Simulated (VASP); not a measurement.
# InGa3P4 (Pmm2) in VASP: further runs

InGa3P4 is run at these levels: PBE; tasks: single point.

All numbers are computed with VASP 6.6.1; they aren't measurements. Logs are shortened: lines on timing, memory, paths and dates and some standing lists are left out, and cuts for length are marked.

**1. The cell of the first run**

The structure is orthorhombic, space group Pmm2 (No. 25). The conventional cell has a = 3.967 Å, b = 7.950 Å, c = 5.622 Å, α = 90.00°, β = 90.00°, γ = 90.00°. Ga (site symmetry m) has 4 P at 2.39 to 2.41 Å within 3.2 Å. Within 3.1 Å of Ga (site symmetry mm2) lie 4 P at 2.38 to 2.41 Å. P (site symmetry m) has 3 Ga at 2.38 to 2.40 Å and 1 In at 2.55 Å within 3.1 Å. P (site symmetry mm2) has 4 Ga at 2.41 Å within 3.2 Å. P (site symmetry mm2) has 2 Ga at 2.39 Å and 2 In at 2.53 Å within 3.2 Å. In (site symmetry mm2) has 4 P at 2.53 to 2.55 Å within 3.3 Å.

**2. Single point, PBE**

INCAR reads:

```
SYSTEM = InGa3P4
PREC = Accurate
ENCUT = 520
EDIFF = 1E-6
ISMEAR = -1
SIGMA = 0.02
LREAL = .False.
LASPH = .True.
NELM = 100
ALGO = Normal
ISIF = 2
LWAVE = .False.
LCHARG = .False.
GGA = PE
NBANDS = 46
```

KPOINTS reads:

```
regular mesh
0
Gamma
  6 4 4
  0 0 0
```

POSCAR reads:

```
InGa3P4
1.0
    3.9671021500      0.0000000000      0.0000000000
    0.0000000000      7.9498155082      0.0000000000
    0.0000000000      0.0000000000      5.6222747807
Ga P In
3 4 1
Direct
    0.0000000000      0.7583194424     -0.0001760172
    0.5000000000      0.0000000000      0.4981265713
    0.0000000000      0.2416805576     -0.0001760172
    0.5000000000      0.7632995870      0.2398630539
    0.0000000000      0.0000000000      0.7414470638
    0.5000000000      0.2367004130      0.2398630539
    0.0000000000      0.5000000000      0.7808884950
    0.5000000000      0.5000000000      0.5001637965
```

Potentials or basis: VASP PAW PBE potentials, release 64 (Ga_d, P, In_d).

The run is started by

```bash
cat potpaw_PBE.64/Ga_d/POTCAR potpaw_PBE.64/P/POTCAR potpaw_PBE.64/In_d/POTCAR > POTCAR
mpirun -np 1 vasp_std > vasp.out
```

OUTCAR:

```text
SYSTEM = InGa3P4
   PREC = Accurate
   ENCUT = 520
   EDIFF = 1E-6
   ISMEAR = -1
   LREAL = .False.
   LASPH = .True.
   NELM = 100
   ISIF = 2
   GGA = PE

 ion  position               nearest neighbor table
   1  0.000  0.758  1.000-   7 2.39   4 2.40   4 2.40   5 2.41
   2  0.500  0.000  0.498-   4 2.38   6 2.38   5 2.41   5 2.41
   3  0.000  0.242  1.000-   7 2.39   6 2.40   6 2.40   5 2.41
   4  0.500  0.763  0.240-   2 2.38   1 2.40   1 2.40   8 2.55
   5  0.000  0.000  0.741-   1 2.41   3 2.41   2 2.41   2 2.41
   6  0.500  0.237  0.240-   2 2.38   3 2.40   3 2.40   8 2.55
   7  0.000  0.500  0.781-   1 2.39   3 2.39   8 2.53   8 2.53
   8  0.500  0.500  0.500-   7 2.53   7 2.53   4 2.55   6 2.55

  LATTYP: Found a simple orthorhombic cell.
 ALAT       =     3.9671021500
 B/A-ratio  =     1.4172246058
 C/A-ratio  =     2.0039351667

  Lattice vectors:

 A1 = (  -3.9671021500,   0.0000000000,   0.0000000000)
 A2 = (   0.0000000000,   0.0000000000,   5.6222747807)
 A3 = (   0.0000000000,   7.9498155082,   0.0000000000)

Analysis of symmetry for initial positions (statically):
=====================================================================
 Subroutine PRICEL returns:
 Original cell was already a primitive cell.

 Routine SETGRP: Setting up the symmetry group for a
 simple orthorhombic supercell.

 Subroutine GETGRP returns: Found  4 space group operations
 (whereof  4 operations were pure point group operations)
 out of a pool of  8 trial point group operations.

The static configuration has the point symmetry C_2v.

Analysis of symmetry for dynamics (positions and initial velocities):
=====================================================================
 Subroutine PRICEL returns:
 Original cell was already a primitive cell.

 Routine SETGRP: Setting up the symmetry group for a
 simple orthorhombic supercell.

 Subroutine GETGRP returns: Found  4 space group operations
 (whereof  4 operations were pure point group operations)
 out of a pool of  8 trial point group operations.

The dynamic configuration has the point symmetry C_2v.

 Subroutine INISYM returns: Found  4 space group operations
 (whereof  4 operations are pure point group operations),
 and found     1 'primitive' translations

----------------------------------------------------------------------------------------

                                     Primitive cell

  volume of cell :     177.3138

[... 105 lines left out ...]
   NFREE  =      0    steps in history (QN), initial steepest desc. (CG)
   ISIF   =      2    stress and relaxation
   ISYM   =      2    0-nonsym 1-usesym 2-fastsym
   POTIM  = 0.5000    time-step for ionic-motion
   TEBEG  =    0.0;   TEEND  =   0.0 temperature during run
   PSTRESS=    0.0 pullay stress
   NELECT =      72.0000    total number of electrons
   NUPDOWN=      -1.0000    fix difference up-down
   EMIN   =  10.00;   EMAX   =-10.00  energy-range for DOS
   EFERMI =   0.00;   METHOD = LEGACY
   ISMEAR =    -1;   SIGMA  =   0.02  broadening in eV -4-tet -1-fermi 0-gaus
   EFERMI_NEDOS =   21; number of points for ismear=-14 and -15
   IALGO  =     38    algorithm
   IMIX   =      4    mixing-type and parameters
     AMIX     =   0.40;   BMIX     =  1.00
     AMIX_MAG =   1.60;   BMIX_MAG =  1.00
  volume/ion in A,a.u.               =      22.16       149.57
  Fermi-wavevector in a.u.,A,eV,Ry     =   1.212285  2.290887 19.995606  1.469636
  Thomas-Fermi vector in A             =   2.347774
   LORBIT       =      0    0 simple, 1 ext, 2 COOP (PROOUT), +10 PAW based schemes
   GGA     = PE    functional components
   LHFCALC =     F    Hartree Fock is set to
   AEXX    =    0.0000 exact exchange contribution
   IVDW    =     0    specifies the selected vdW correction
   LEPSILON=     F    determine dielectric tensor
   LRPA    =     F    only Hartree local field effects (RPA)
 non-spin polarized calculation
  energy-cutoff  :      520.00
  volume of cell :      177.31
 maximum number of plane-waves:      4811
 NGX is ok and might be reduce to    30
   NGX = 15   NGY = 29   NGZ = 21

 number of electron      71.9999992 magnetization

 Free energy of the ion-electron system (eV)
  ---------------------------------------------------
  ext. energy  EPLUGINS =         0.00000000
  ---------------------------------------------------
  free energy    TOTEN  =       -35.65084388 eV

  energy without entropy =      -35.65084388  energy(sigma->0) =      -35.65084388

 E-fermi :   5.0055     XC(G=0):  -9.5397

 val. band max:        4.5502343874   @ k =   0.0000   0.0000   0.0000
 cond. band min:       5.6466589205   @ k =   0.0000   0.0000   0.0000
 fundamental gap:      1.0964245331
 Fermi energy:         5.0055397309

 k-point     1 :       0.0000    0.0000    0.0000
  band No.  band energies     occupation
      1     -10.1101      2.00000
      2     -10.0804      2.00000
      3     -10.0706      2.00000
      4     -10.0246      2.00000
      5     -10.0235      2.00000
      6     -10.0137      2.00000
[... 1165 lines left out ...]
     45      10.6673      0.00000
     46      10.7138      0.00000

 [... further k-points ...]

------------------------ aborting loop because EDIFF is reached ----------------------------------------

  FORCE on cell =-STRESS in cart. coord.  units (eV):
  Direction    XX          YY          ZZ          XY          YZ          ZX
  --------------------------------------------------------------------------------------
  -------------------------------------------------------------------------------------
  Total       -0.0274354     -0.0324969     -0.0315197      0.0000000      0.0000000      0.0000000
  in kB       -0.2479020     -0.2936367     -0.2848064      0.0000000      0.0000000      0.0000000
  external PRESSURE =      -0.2754484 kB  Pullay stress =       0.0000000 kB

 VOLUME and BASIS-vectors are now :
 -----------------------------------------------------------------------------
  energy-cutoff  :      520.00
  volume of cell :      177.31
      direct lattice vectors                 reciprocal lattice vectors
     3.967102150  0.000000000  0.000000000     0.252073166  0.000000000  0.000000000
     0.000000000  7.949815508  0.000000000     0.000000000  0.125789083  0.000000000
     0.000000000  0.000000000  5.622274781     0.000000000  0.000000000  0.177863950

 POSITION                                       TOTAL-FORCE (eV/Angst)
 -----------------------------------------------------------------------------------
      0.00000      6.02850      5.62129         0.000000     -0.000329     -0.000070
      1.98355      0.00000      2.80060         0.000000     -0.000000     -0.002512
      0.00000      1.92132      5.62129         0.000000      0.000329     -0.000070
      1.98355      6.06809      1.34858         0.000000     -0.001178      0.002223
      0.00000      0.00000      4.16862         0.000000     -0.000000      0.000647
      1.98355      1.88172      1.34858         0.000000      0.001178      0.002223
      0.00000      3.97491      4.39037         0.000000     -0.000000     -0.004700
      1.98355      3.97491      2.81206         0.000000     -0.000000      0.002260
 -----------------------------------------------------------------------------------
    total drift:                                0.000000      0.000000     -0.000203

  FREE ENERGIE OF THE ION-ELECTRON SYSTEM (eV)
  ---------------------------------------------------
  free  energy   TOTEN  =       -35.6508438802 eV

  energy  without entropy=      -35.6508438802  energy(sigma->0) =      -35.65084388
```

OSZICAR:

```text
N       E                     dE             d eps       ncg     rms          rms(c)
DAV:   1     0.665606453178E+03    0.66561E+03   -0.32779E+04  3538   0.218E+03
DAV:   2     0.785128722879E+02   -0.58709E+03   -0.56497E+03  3446   0.590E+02
DAV:   3    -0.294613838809E+02   -0.10797E+03   -0.10444E+03  3820   0.193E+02
DAV:   4    -0.366359406147E+02   -0.71746E+01   -0.71275E+01  4316   0.484E+01
DAV:   5    -0.368516964858E+02   -0.21576E+00   -0.21550E+00  4734   0.894E+00    0.934E+00
DAV:   6    -0.357308789288E+02    0.11208E+01   -0.22311E+00  4876   0.152E+01    0.556E+00
DAV:   7    -0.356518428237E+02    0.79036E-01   -0.10421E+00  4640   0.424E+00    0.201E+00
DAV:   8    -0.356502736711E+02    0.15692E-02   -0.17295E-01  4532   0.393E+00    0.726E-01
DAV:   9    -0.356502299462E+02    0.43725E-04   -0.26393E-02  4626   0.217E+00    0.303E-01
DAV:  10    -0.356505699937E+02   -0.34005E-03   -0.39926E-03  4688   0.565E-01    0.206E-01
DAV:  11    -0.356508525600E+02   -0.28257E-03   -0.97827E-04  4310   0.236E-01    0.958E-02
DAV:  12    -0.356508254098E+02    0.27150E-04   -0.15206E-04  3874   0.143E-01    0.527E-02
DAV:  13    -0.356508353011E+02   -0.98913E-05   -0.30628E-05  4784   0.315E-02    0.396E-02
DAV:  14    -0.356508436144E+02   -0.83133E-05   -0.16192E-05  3292   0.252E-02    0.160E-02
DAV:  15    -0.356508438802E+02   -0.26579E-06   -0.20942E-06  3378   0.260E-02
   1 F= -.35650844E+02 E0= -.35650844E+02  d E =-.186058E-11
```

stdout:

```text
POSCAR found type information on POSCAR GaP In
 POSCAR found :  3 types and       8 ions
 scaLAPACK will be used
 LDA part: xc-table for (Slater+PW92), standard interpolation
 POSCAR, INCAR and KPOINTS ok, starting setup
 FFT: planning ... GRIDC
 FFT: planning ... GRID_SOFT
 FFT: planning ... GRID
 WAVECAR not read
 entering main loop
```

Run time: 9.6 min. Hardware: 1 thread of Intel Xeon 8259CL, shared host; peak memory 0.41 GiB.

What came out:

| Property | Result |
| --- | --- |
| Free energy | -35.6508 eV |
| Pressure | 0.0 GPa |
| Largest force | 0.005 eV/Å |
| Band gap on the k mesh | 1.10 eV |

Forces in eV/Å, atoms in the order of the input:
```
Ga   0.000  0.000  0.000
Ga   0.000  0.000 -0.003
Ga   0.000  0.000  0.000
P    0.000 -0.001  0.002
P    0.000  0.000  0.001
P    0.000  0.001  0.002
P    0.000  0.000 -0.005
In   0.000  0.000  0.002
```

Caveat: spin-orbit coupling is left out, which moves the levels of the heavy elements. A k mesh can miss the band edges.

**3. Single point, PBE**

This run uses another cell than the first one, of 21.53 Å³/atom.

INCAR reads:

```
PREC     = Accurate       # precision mode
ENCUT    = 520            # plane-wave cutoff, eV
EDIFF    = 1E-6           # SCF threshold, eV
ISMEAR   = -1             # smearing method
SIGMA    = 0.02           # smearing width, eV
LREAL    = False          # projectors in reciprocal space
LASPH    = True           # aspherical terms in the spheres
NELM     = 60             # most SCF steps
ALGO     = Normal         # electronic algorithm
ISIF     = 2              # what is computed and relaxed
LWAVE    = False          # write WAVECAR
LCHARG   = False          # write CHGCAR
GGA      = PE             # functional
NBANDS   = 46             # bands
```

KPOINTS reads:

```
Automatic mesh
0
Gamma
  6 4 6
```

POSCAR reads:

```
InGa3P4
1.0
    3.9271043277      0.0000000000      0.0000000000
    0.0000000000      7.8740410572      0.0000000000
    0.0000000000      0.0000000000      5.5704000966
Ga P In
3 4 1
Direct
    0.0000000000      0.7585191801     -0.0002179709
    0.5000000000      0.0000000000      0.4981748649
    0.0000000000      0.2414808199     -0.0002179709
    0.5000000000      0.7636839488      0.2396758093
    0.0000000000      0.0000000000      0.7412564338
    0.5000000000      0.2363160512      0.2396758093
    0.0000000000      0.5000000000      0.7817378620
    0.5000000000      0.5000000000      0.4999151624
```

Potentials or basis: VASP PAW PBE potentials, release 64 (Ga_d, P, In_d).

The run is started by

```bash
cat potpaw_PBE.64/Ga_d/POTCAR potpaw_PBE.64/P/POTCAR potpaw_PBE.64/In_d/POTCAR > POTCAR
mpirun -np 1 vasp_std > vasp.out
```

It took 15 min on 1 thread of Intel Xeon 8259CL, shared host; peak memory 0.47 GiB.

It converged, with:

```yaml
Free_energy: -35.6175 eV
Pressure: 2.2 GPa
Largest_force: 0.029 eV/Å
Band_gap_on_the_k_mesh: 1.29 eV
```

Forces in eV/Å, atoms in the order of the input:
```
Ga   0.000  0.005 -0.003
Ga   0.000  0.000  0.029
Ga   0.000 -0.005 -0.003
P    0.000 -0.027  0.003
P    0.000  0.000 -0.008
P    0.000  0.027  0.003
P    0.000  0.000 -0.008
In   0.000  0.000 -0.015
```

Levels at points of the mesh, in eV from the valence-band top:
```
           k point  band 32  band 33  band 34  band 35  band 36  band 37  band 38  band 39  band 40  band 41
(0.00, 0.00, 0.00)    -1.38    -1.05    -0.12    -0.06     0.00     1.29     1.57     1.85     2.77     3.33
(0.50, 0.00, 0.00)    -2.66    -2.55    -2.51    -1.41    -1.02     1.59     1.64     1.78     1.98     2.71
(0.00, 0.50, 0.00)    -2.06    -1.41    -1.25    -0.48    -0.10     1.87     2.25     2.54     3.15     3.86
(0.50, 0.50, 0.00)    -2.68    -2.61    -2.54    -2.39    -2.14     2.43     2.83     2.89     2.91     3.13
(0.00, 0.00, 0.50)    -1.51    -1.32    -1.14    -1.10    -0.73     1.42     1.49     2.16     2.32     3.38
(0.50, 0.00, 0.50)    -3.32    -1.34    -1.14    -1.14    -0.94     1.34     1.66     4.33     4.37     4.48
(0.00, 0.50, 0.50)    -1.59    -1.56    -1.53    -1.46    -0.83     2.35     2.37     2.51     3.02     4.04
(0.50, 0.50, 0.50)    -2.94    -1.94    -1.92    -1.86    -1.86     3.15     3.15     3.25     3.42     4.08
```

Caveat: spin-orbit coupling is left out, which moves the levels of the heavy elements. A k mesh can miss the band edges.
